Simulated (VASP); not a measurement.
Wanted: the native input for a VASP 6.6.1 run.

| Property | Result |
| --- | --- |
| Task | single point |
| Functional | PBE |
| Dispersion | D4 |
| Potentials or basis | VASP PAW PBE potentials, release 64 (Se) |
| Cutoff | 400 eV |
| k mesh | 1 × 1 × 1 |
| Occupations | gaussian, width 0.005 eV |
| Spin | no spin polarisation |
| Dipole correction | no |
| Further INCAR settings | ALGO = Normal; EDIFF = 1e-06; NBANDS = 9; NELMDL = -8 |

The structure of Se lies in POSCAR:

```
Se
1.0
   10.5000000000      0.0000000000      0.0000000000
    0.0000000000     11.0000000000      0.0000000000
    0.0000000000      0.0000000000     11.5000000000
Se
1
Direct
    0.5000000000      0.5045454500      0.5000000000
```

One way to write it, as run:

INCAR

```
  PREC = Accurate
  ENCUT = 400
  EDIFF = 1E-6
  ISMEAR = 0
  SIGMA = 0.005
  LREAL = False
  LASPH = True
  NELM = 120
  ALGO = Normal
  ISIF = 2
  LWAVE = False
  LCHARG = False
  GGA = PE
  IVDW = 13
  NBANDS = 9
  GGA_COMPAT = False
  NELMDL = -8
```

KPOINTS

```
Automatic mesh
0
Gamma
  1 1 1
```

Potentials or basis: VASP PAW PBE potentials, release 64 (Se).

Run with:

```bash
$ cat potpaw_PBE.64/Se/POTCAR > POTCAR
$ mpirun -np 1 vasp_gam > vasp.out
```

It gave:

```json
{"Gap between the frontier levels": "zero (filled and empty bands touch)", "Dispersion energy per atom": "0.000 eV"}
```

It took 49 s on 1 thread of Intel Xeon 8259CL (shared host), peak memory 0.73 GiB.
